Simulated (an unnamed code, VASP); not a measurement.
Lu in VASP and in the unnamed code

```
CELL_PARAMETERS angstrom
3.38239 0.00000 0.00000
-1.69120 2.92924 0.00000
0.00000 0.00000 5.25241
ATOMIC_POSITIONS crystal
Lu 0.33333 0.66667 0.25000
Lu 0.66667 0.33333 0.75000
```

Alike in both runs: task single point; functional LDA; k mesh 11 × 11 × 6; occupations fermi-dirac, width 0.1 eV; no spin polarisation.

|  | VASP | unnamed code |
| --- | --- | --- |
| version | VASP 6.6.1 | unnamed code |
| potentials or method | VASP PAW PBE potentials, release 64 (Lu) | plane waves (420 eV) with PAW, scalar-relativistic |
| plane-wave cutoff (eV) | 520 | 420 |
| valence electrons in the cell | 50 | 50 |

The unnamed code gave:

- pressure (GPa): 0.0
- traceless stress, the component that is largest in VASP (GPa): 0.04

Problem. Which values does VASP return?

Solution. Pressure (GPa): 0.2; traceless stress, the component that is largest in VASP (GPa): 0.07.

VASP's potentials were made for PBE, not for LDA, and the unnamed code warns of the same on its side. LDA's correlation is that of Perdew and Zunger in VASP and of Perdew and Wang (1992) in the unnamed code.

Neither program's run includes spin-orbit coupling.

How long it took:

- unnamed code: 1.2 s of wall time on 2 threads of an AMD EPYC 9R45 (Zen 5), started by `dft run input.yaml --threads 2 --pin off --max-ram 5120MiB --backend cpu --events-out ev --progress --plain --runs-dir out`.

Each time is that of a single run on a host shared with other jobs, which can slow it. A time includes anything else that the run computed. The unnamed code was a development build.
